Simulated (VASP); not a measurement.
# Ru (C2/m) in VASP: further runs

Runs on Ru. Level: PBE. Tasks: single point.

Program: VASP 6.6.1. These are calculated values, not measurements. Logs are shortened: lines on timing, memory, paths and dates and some standing lists are left out, and cuts for length are marked.

## 1. The cell of the first run

Symmetry: C2/m, No. 12, monoclinic system. The conventional cell has a = 4.687 Å, b = 2.706 Å, c = 4.282 Å, α = 90.00°, β = 90.00°, γ = 90.00°. Within 2.0 Å of Ru (site symmetry m) lie 1 Ru at 1.54 Å.

## 2. Single point, PBE (shortest bond scaled by 0.58)

INCAR reads:

```
SYSTEM = Ru
ALGO = Normal ; EDIFF = 1E-6
ENCUT = 560 ; GGA = PE
GGA_COMPAT = .FALSE. ; ISIF = 2
ISMEAR = -1 ; LASPH = .TRUE.
LCHARG = .FALSE. ; LREAL = .FALSE.
LWAVE = .FALSE. ; NBANDS = 23
NELM = 120 ; PREC = Accurate
SIGMA = 0.05
```

KPOINTS reads:

```
k-points
0
G
  13 13 7
  0 0 0
```

POSCAR reads:

```
Ru
1.0
    2.7058000000      0.0000000000      0.0000000000
   -1.3529000000      2.3432915376      0.0000000000
    0.0000000000      0.0000000000      4.2819000000
Ru
2
Direct
    0.1933333333      0.5966666667      0.1450000000
    0.8066666667      0.4033333333      0.8550000000
```

Potentials or basis: VASP PAW PBE potentials, release 64 (Ru_sv).

On the command line:

```console
> cat potpaw_PBE.64/Ru_sv/POTCAR > POTCAR
> mpirun -np 1 vasp_std > vasp.out
```

OUTCAR:

```text
SYSTEM = Ru
   EDIFF = 1E-6
   ENCUT = 560
   GGA = PE
   ISIF = 2
   ISMEAR = -1
   LASPH = .TRUE.
   LREAL = .FALSE.
   NELM = 120
   PREC = Accurate

 ion  position               nearest neighbor table
   1  0.193  0.597  0.145-   2 1.54   2 2.33   2 2.33
   2  0.807  0.403  0.855-   1 1.54   1 2.33   1 2.33

  LATTYP: Found a hexagonal cell.
 ALAT       =     2.7058000000
 C/A-ratio  =     1.5824894671

  Lattice vectors:

 A1 = (   2.7058000000,   0.0000000000,   0.0000000000)
 A2 = (  -1.3529000000,   2.3432915376,   0.0000000000)
 A3 = (   0.0000000000,   0.0000000000,   4.2819000000)

Analysis of symmetry for initial positions (statically):
=====================================================================
 Subroutine PRICEL returns:
 Original cell was already a primitive cell.

 Routine SETGRP: Setting up the symmetry group for a
 hexagonal supercell.

 Subroutine GETGRP returns: Found  4 space group operations
 (whereof  4 operations were pure point group operations)
 out of a pool of 24 trial point group operations.

The static configuration has the point symmetry C_2h.

Analysis of symmetry for dynamics (positions and initial velocities):
=====================================================================
 Subroutine PRICEL returns:
 Original cell was already a primitive cell.

 Routine SETGRP: Setting up the symmetry group for a
 hexagonal supercell.

 Subroutine GETGRP returns: Found  4 space group operations
 (whereof  4 operations were pure point group operations)
 out of a pool of 24 trial point group operations.

The dynamic configuration has the point symmetry C_2h.

 Subroutine INISYM returns: Found  4 space group operations
 (whereof  4 operations are pure point group operations),
 and found     1 'primitive' translations

----------------------------------------------------------------------------------------

                                     Primitive cell

  volume of cell :      27.1493

  direct lattice vectors                    reciprocal lattice vectors
     2.705800000  0.000000000  0.000000000     0.369576465  0.213375072  0.000000000
    -1.352900000  2.343291538  0.000000000     0.000000000  0.426750144  0.000000000
     0.000000000  0.000000000  4.281900000     0.000000000  0.000000000  0.233541185

  length of vectors
     2.705800000  2.705800000  4.281900000     0.426750144  0.426750144  0.233541185

  position of ions in fractional coordinates (direct lattice)
     0.193333333  0.596666667  0.145000000
     0.806666667  0.403333333  0.855000000

  ion indices of the primitive-cell ions
   primitive index   ion index
                 1           1
                 2           2

----------------------------------------------------------------------------------------

 KPOINTS: k-points

Automatic generation of k-mesh.
 Grid dimensions read from file:
 generate k-points for:   13   13    7

 Generating k-lattice:

  Cartesian coordinates                     Fractional coordinates (reciprocal lattice)
     0.028428959  0.016413467  0.000000000     0.076923077  0.000000000  0.000000000
     0.000000000  0.032826934  0.000000000     0.000000000  0.076923077  0.000000000
     0.000000000  0.000000000  0.033363026     0.000000000  0.000000000  0.142857143

  Length of vectors
     0.032826934  0.032826934  0.033363026

  Shift w.r.t. Gamma in fractional coordinates (k-lattice)
     0.000000000  0.000000000  0.000000000

 Subroutine IBZKPT returns following result:
 ===========================================

 Found    322 irreducible k-points:

 Following reciprocal coordinates:
            Coordinates               Weight
  0.000000  0.000000  0.000000      1.000000
  0.076923  0.000000  0.000000      2.000000
  0.000000  0.076923  0.000000      4.000000
  0.153846  0.000000  0.000000      2.000000
  0.000000  0.153846  0.000000      4.000000
  0.230769  0.000000  0.000000      2.000000
[... 16 lines left out ...]
 -0.076923  0.384615  0.000000      4.000000
 -0.384615  0.307692  0.000000      4.000000
 [... further k-points ...]
   k-points           NKPTS =    322   k-points in BZ     NKDIM =    322   number of bands    NBANDS=     23
   number of dos      NEDOS =    301   number of ions     NIONS =      2
   total plane-waves  NPLWV =  20736
   dimension x,y,z NGX =    24 NGY =   24 NGZ =   36
   dimension x,y,z NGXF=    48 NGYF=   48 NGZF=   72
   ions per type =               2
   NGX,Y,Z   is equivalent  to a cutoff of  14.75, 14.75, 13.98 a.u.
   NGXF,Y,Z  is equivalent  to a cutoff of  29.49, 29.49, 27.95 a.u.
 SYSTEM =  Ru
   PREC   = accura    normal or accurate (medium, high low for compatibility)
   ISTART =      0    job   : 0-new  1-cont  2-samecut
   ICHARG =      2    charge: 1-file 2-atom 10-const
   ISPIN  =      1    spin polarized calculation?
   LNONCOLLINEAR =      F non collinear calculations
   LSORBIT =      F    spin-orbit coupling
   LASPH  =      T    aspherical Exc in radial PAW
   ENCUT  =  560.0 eV  41.16 Ry    6.42 a.u.   5.22  5.22  8.26*2*pi/ulx,y,z
   NELM   =    120;   NELMIN=  2; NELMDL= -5     # of ELM steps
   EDIFF  = 0.1E-05   stopping-criterion for ELM
   LREAL  =      F    real-space projection
[... 7 lines left out ...]
   TEBEG  =    0.0;   TEEND  =   0.0 temperature during run
   PSTRESS=    0.0 pullay stress
   NELECT =      32.0000    total number of electrons
   NUPDOWN=      -1.0000    fix difference up-down
   EMIN   =  10.00;   EMAX   =-10.00  energy-range for DOS
   EFERMI =   0.00;   METHOD = LEGACY
   ISMEAR =    -1;   SIGMA  =   0.05  broadening in eV -4-tet -1-fermi 0-gaus
   EFERMI_NEDOS =   21; number of points for ismear=-14 and -15
   IALGO  =     38    algorithm
   IMIX   =      4    mixing-type and parameters
     AMIX     =   0.40;   BMIX     =  1.00
     AMIX_MAG =   1.60;   BMIX_MAG =  1.00
  volume/ion in A,a.u.               =      13.57        91.61
  Fermi-wavevector in a.u.,A,eV,Ry     =   1.729307  3.267915 40.688237  2.990501
  Thomas-Fermi vector in A             =   2.804077
   LORBIT       =      0    0 simple, 1 ext, 2 COOP (PROOUT), +10 PAW based schemes
   GGA     = PE    functional components
   LHFCALC =     F    Hartree Fock is set to
   AEXX    =    0.0000 exact exchange contribution
   IVDW    =     0    specifies the selected vdW correction
   LEPSILON=     F    determine dielectric tensor
   LRPA    =     F    only Hartree local field effects (RPA)
 non-spin polarized calculation
  energy-cutoff  :      560.00
  volume of cell :       27.15
 maximum number of plane-waves:       829
 NGX is ok and might be reduce to    24

 number of electron      31.9999998 magnetization

 Free energy of the ion-electron system (eV)
  ---------------------------------------------------
  ext. energy  EPLUGINS =         0.00000000
  ---------------------------------------------------
  free energy    TOTEN  =        -0.36119817 eV

  energy without entropy =       -0.34575535  energy(sigma->0) =       -0.35347676

 E-fermi :  16.3123     XC(G=0): -13.6516

 val. band max:       16.3115413737   @ k =  -0.0769   0.2308   0.4286
 cond. band min:      16.3143715912   @ k =   0.0769  -0.2308   0.4286
 fundamental gap:      0.0028302175
 Fermi energy:        16.3123229166

 k-point     1 :       0.0000    0.0000    0.0000
  band No.  band energies     occupation
      1     -63.1286      2.00000
      2     -56.7350      2.00000
      3     -36.1864      2.00000
      4     -29.6668      2.00000
      5     -29.5795      2.00000
      6     -27.6848      2.00000
[... 15 lines left out ...]
     22      30.2812      0.00000
     23      30.8001      0.00000

 k-point     2 :       0.0769    0.0000    0.0000
  band No.  band energies     occupation
      1     -63.1112      2.00000
      2     -56.7460      2.00000
      3     -36.1993      2.00000
      4     -29.7139      2.00000
      5     -29.7113      2.00000
      6     -27.5918      2.00000
[... 15 lines left out ...]
     22      29.9521      0.00000
     23      31.5892      0.00000

 k-point     3 :       0.0000    0.0769    0.0000
  band No.  band energies     occupation
      1     -63.1170      2.00000
      2     -56.7378      2.00000
      3     -36.1902      2.00000
      4     -29.7537      2.00000
      5     -29.6158      2.00000
      6     -27.6408      2.00000
[... 15 lines left out ...]
     22      30.3840      0.00000
     23      31.2628      0.00000

 k-point     4 :       0.1538    0.0000    0.0000
  band No.  band energies     occupation
      1     -63.0625      2.00000
      2     -56.7770      2.00000
      3     -36.2342      2.00000
      4     -30.0315      2.00000
      5     -29.8290      2.00000
      6     -27.3901      2.00000
[... 15 lines left out ...]
     22      29.7279      0.00000
     23      32.3027      0.00000

 k-point     5 :       0.0000    0.1538    0.0000
  band No.  band energies     occupation
      1     -63.0845      2.00000
      2     -56.7457      2.00000
      3     -36.2004      2.00000
      4     -30.0290      2.00000
      5     -29.6501      2.00000
      6     -27.5629      2.00000
[... 434 lines left out ...]
 k-point    22 :       0.3077    0.0769    0.0000
  band No.  band energies     occupation
      1     -62.8812      2.00000
      2     -56.8912      2.00000
      3     -36.3476      2.00000
      4     -30.8821      2.00000
      5     -30.2085      2.00000
      6     -26.9872      2.00000
[... 15 lines left out ...]
     22      26.1707      0.00000
     23      29.6677      0.00000

 k-point    23 :      -0.0769    0.3846    0.0000
  band No.  band energies     occupation
      1     -62.9693      2.00000
      2     -56.7669      2.00000
      3     -36.2248      2.00000
      4     -30.7748      2.00000
      5     -29.8567      2.00000
      6     -27.5421      2.00000
[... 15 lines left out ...]
     22      27.5279      0.00000
     23      31.3901      0.00000

 k-point    24 :      -0.3846    0.3077    0.0000
  band No.  band energies     occupation
      1     -62.9484      2.00000
      2     -56.7966      2.00000
      3     -36.2541      2.00000
      4     -30.9042      2.00000
      5     -29.7882      2.00000
      6     -27.5248      2.00000
[... 15 lines left out ...]
     22      26.9080      0.00000
     23      30.6920      0.00000

 [... further k-points ...]

------------------------ aborting loop because EDIFF is reached ----------------------------------------

  FORCE on cell =-STRESS in cart. coord.  units (eV):
  Direction    XX          YY          ZZ          XY          YZ          ZX
  --------------------------------------------------------------------------------------
  -------------------------------------------------------------------------------------
  Total       48.2373416     25.8301265     72.3430802     19.4052175     21.6003704     37.4129354
  in kB     2846.6587668   1524.3285288   4269.2249745   1145.1715784   1274.7154300   2207.8716824
  external PRESSURE =    2880.0707567 kB  Pullay stress =       0.0000000 kB

 VOLUME and BASIS-vectors are now :
 -----------------------------------------------------------------------------
  energy-cutoff  :      560.00
  volume of cell :       27.15
      direct lattice vectors                 reciprocal lattice vectors
     2.705800000  0.000000000  0.000000000     0.369576465  0.213375072  0.000000000
    -1.352900000  2.343291538  0.000000000     0.000000000  0.426750144  0.000000000
     0.000000000  0.000000000  4.281900000     0.000000000  0.000000000  0.233541185

 POSITION                                       TOTAL-FORCE (eV/Angst)
 -----------------------------------------------------------------------------------
     -0.28411      1.39816      0.62088        30.459617     17.585868     59.646983
      1.63701      0.94513      3.66102       -30.459617    -17.585868    -59.646983
 -----------------------------------------------------------------------------------
    total drift:                                0.000000      0.000000     -0.000000

  FREE ENERGIE OF THE ION-ELECTRON SYSTEM (eV)
  ---------------------------------------------------
  free  energy   TOTEN  =        -0.3611981720 eV

  energy  without entropy=       -0.3457553504  energy(sigma->0) =       -0.35347676
```

It took 5.9 min on 1 thread of AMD EPYC 7R43 (Zen 3), shared host; peak memory 0.25 GiB.

Results:

```yaml
Free_energy: -0.3612 eV
Pressure: 288.0 GPa
Largest_force: 69.245 eV/Å
Band_gap_on_the_k_mesh: zero (bands 16 and 17 overlap by 2.30 eV)
```

Forces in eV/Å, atoms in the order of the input:
```
Ru   30.460  17.586  59.647
Ru  -30.460 -17.586 -59.647
```

Caveat: the cell differs from its parent crystal (shortest bond scaled by 0.58); atoms lie so close that the PAW spheres overlap strongly, which falsifies energies and pressures; the stress differs along the axes, from 152 to 427 GPa; forces of over 1 eV/Å act on the atoms, so gaps and moduli don't describe the material at rest.

## 3. Single point, PBE (shortest bond scaled by 0.58)

INCAR reads:

```
  PREC = Accurate
  ENCUT = 520
  EDIFF = 1E-7
  ISMEAR = -1
  SIGMA = 0.05
  LREAL = F
  LASPH = T
  NELM = 80
  ALGO = Normal
  ISIF = 2
  LWAVE = F
  LCHARG = T
  GGA = PE
  LELF = T
  LVHAR = T
  NBANDS = 21
```

KPOINTS reads:

```
Automatic mesh
0
Gamma
  13 13 7
```

POSCAR is that of step 2.

Potentials or basis: VASP PAW PBE potentials, release 64 (Ru_pv).

On the command line:

```console
> cat potpaw_PBE.64/Ru_pv/POTCAR > POTCAR
> mpirun -np 1 vasp_std > vasp.out
```

Run time: 2 min. Hardware: 1 thread of Intel Xeon Platinum 8259CL at 2.50GHz (Skylake/Cascade Lake), shared host; peak memory 0.25 GiB.

Results (log left out):

| Property | Result |
| --- | --- |
| Free energy | 0.3559 eV |
| Pressure | 282.0 GPa |
| Largest force | 69.539 eV/Å |
| Band gap on the k mesh | zero (bands 14 and 15 overlap by 2.01 eV) |

Forces on the atoms (eV/Å):
```
Ru   31.102  17.957  59.548
Ru  -31.102 -17.957 -59.548
```

Stress tensor (GPa, compression positive):
```
278.95 117.28 224.94
117.28 143.52 129.87
224.94 129.87 423.49
```

Levels at points of the mesh, in eV from the Fermi level:
| k point | band 11 | band 12 | band 13 | band 14 | band 15 | band 16 | band 17 | band 18 |
| --- | --- | --- | --- | --- | --- | --- | --- | --- |
| (0.00, 0.00, 0.00) | -6.16 | -4.50 | -4.37 | 0.16 | 0.90 | 1.37 | 2.88 | 6.23 |

Caveat: the cell differs from its parent crystal (shortest bond scaled by 0.58); atoms lie so close that the PAW spheres overlap strongly, which falsifies energies and pressures; the stress differs along the axes, from 144 to 423 GPa; forces of over 1 eV/Å act on the atoms, so gaps and moduli don't describe the material at rest.

(Continued in part 2 of 2.)
